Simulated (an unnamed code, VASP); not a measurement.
## Zr2BAs3 in VASP and in the unnamed code

```
Zr B As
1.0
     3.39947    0.00000    0.00000
    -1.69974    2.94403    0.00000
     0.00000    0.00000   11.00246
Zr B As
2 1 3
Direct
  0.33333 0.66667 0.14873
  0.33333 0.66667 0.81005
  0.00000 0.00000 0.30236
  0.00000 0.00000 0.97467
  0.33333 0.66667 0.38907
  0.66667 0.33333 0.63542
```

Alike in both runs: functional PBE; dispersion D3(BJ); k mesh 6 × 6 × 2; occupations gaussian, width 0.1 eV; no spin polarisation.

The unnamed code relaxed the structure, and its values are those at the end. VASP's run is a single point on that final structure, the one shown.

```csv
,VASP,unnamed code
version,VASP 6.6.1,unnamed code
potentials or method,"VASP PAW PBE potentials, release 64 (Zr_sv, B, As)","scalar-relativistic, plane waves, PAW"
plane-wave cutoff (eV),520,420
valence electrons in the cell,42,72
```

|  | VASP | unnamed code | unnamed code less VASP |
| --- | --- | --- | --- |
| gap on the k mesh at the Fermi level (eV) | none | none | - |
| pressure (GPa) | 0.2 | 0.0 | -0.23 |
| rms of the force components (eV/Å) | 0.016 | 0.007 | -0.0095 |

A gap of «none» marks a metal or a gap that the smearing closes. VASP's potentials hold 42 valence electrons a cell and the unnamed code's 72, so a difference there can come from the potentials and not from the codes.

How long it took:

- unnamed code: 285 s of wall time on 1 thread of an Arm Neoverse N1, started by `dft run input.yaml --threads 1 --pin off --max-ram 2560MiB --backend cpu --events-out ev --progress --plain --runs-dir out`.

Each run was timed once on a host shared with other jobs, which can slow it. The unnamed code's time covers its whole relaxation, of 17 steps. The unnamed code was a development build. These times show the scale of the cost.
